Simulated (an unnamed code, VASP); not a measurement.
## One calculation of NbC, two programs

```
Nb C
1.0
     0.00000    2.21360    2.21360
     2.21360    0.00000    2.21360
     2.21360    2.21360    0.00000
Nb C
1 1
Direct
  0.00000 0.00000 0.00000
  0.50000 0.50000 0.50000
```

Alike in both runs: functional LDA; k mesh 14 × 14 × 14; occupations fermi-dirac, width 0.08 eV; no spin polarisation.

The unnamed code relaxed the structure, and its values are those at the end. VASP's run is a single point on that final structure, the one shown.

```csv
,VASP,unnamed code
version,VASP 6.6.1,unnamed code
potentials or method,"VASP PAW LDA potentials, release 64 (Nb_sv, C)","PAW with the unnamed code's default frozen-core files, scalar-relativistic"
plane-wave cutoff (eV),600,420
valence electrons in the cell,17,17
```

|  | VASP | unnamed code | unnamed code less VASP |
| --- | --- | --- | --- |
| pressure (GPa) | -0.1 | 0.0 | +0.09 |

LDA's correlation is that of Perdew and Zunger in VASP and of Perdew and Wang (1992) in the unnamed code.

How long it took:

|  | unnamed code | VASP |
| --- | --- | --- |
| wall time | 5.8 s | not given |
| run on | 2 threads | 1 core |
| processor | Intel Xeon 6975P-C (Granite Rapids) | Intel Xeon 8259CL |
| launch command | `dft run input.yaml --threads 2 --pin off --max-ram 5120MiB --backend cpu --events-out ev --progress --plain --runs-dir out` | `mpirun -np 1 vasp_std > vasp.out` |

Each run was timed once on a shared host, so it is rough. The unnamed code's time covers its whole relaxation, of 7 steps. The unnamed code was a development build. These times show the scale of the cost.
